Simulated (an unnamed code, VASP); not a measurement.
## TiO in VASP and in the unnamed code

```
Ti O
1.0
     4.03351   -0.08067    0.00000
    -0.08067    4.03351    0.00000
     0.00000    0.00000    4.03351
Ti O
3 3
Cartesian
  1.9764 1.9764 0.0000
  -0.0403 2.0168 2.0168
  2.0168 -0.0403 2.0168
  -0.0403 2.0168 0.0000
  2.0168 -0.0403 0.0000
  0.0000 0.0000 2.0168
```

Change from the starting cell: strain -0.0400 x Voigt [0, 0, 0, 0, 0, 1], atoms carried along.

Alike in both runs: task single point; functional PBEsol; k mesh 12 × 12 × 12; occupations gaussian, width 0.15 eV; no spin polarisation.

|  | VASP | unnamed code |
| --- | --- | --- |
| version | VASP 6.6.1 | unnamed code |
| potentials or method | VASP PAW PBE potentials, release 64 (Ti_sv, O) | scalar-relativistic, plane waves, PAW |
| plane-wave cutoff (eV) | 520 | 420 |
| valence electrons in the cell | 54 | 54 |

VASP gave:

| Quantity | Value |
| --- | --- |
| gap on the k mesh at the Fermi level (eV) | none |
| pressure (GPa) | 0.6 |
| traceless stress, the component that is largest in VASP (GPa) | 2.26 |

Q: Which values does the unnamed code return?

A: gap on the k mesh at the Fermi level (eV): none; pressure (GPa): 0.1; traceless stress, the component that is largest in VASP (GPa): 2.28.

VASP's potentials were made for PBE, not for PBEsol. A gap of «none» marks a metal or a gap that the smearing closes. The functional is the same, so the differences come from potentials, cutoffs and numerics.

Cost of the runs:

|  | VASP | unnamed code |
| --- | --- | --- |
| wall time | not given | 61 s |
| run on | 1 core | 1 thread |
| processor | AMD EPYC 7R43 (Zen 3) | Intel Xeon at 2.5 GHz (Skylake/Cascade Lake) |
| launch command | `mpirun -np 1 vasp_std > vasp.out` | `dft run input.yaml --threads 1 --pin off --max-ram 2560MiB --backend cpu --events-out ev --progress --plain --runs-dir out` |

Each time is that of a single run on a host shared with other jobs, which can slow it. A run may also have computed things that aren't shown. The unnamed code was a development build.
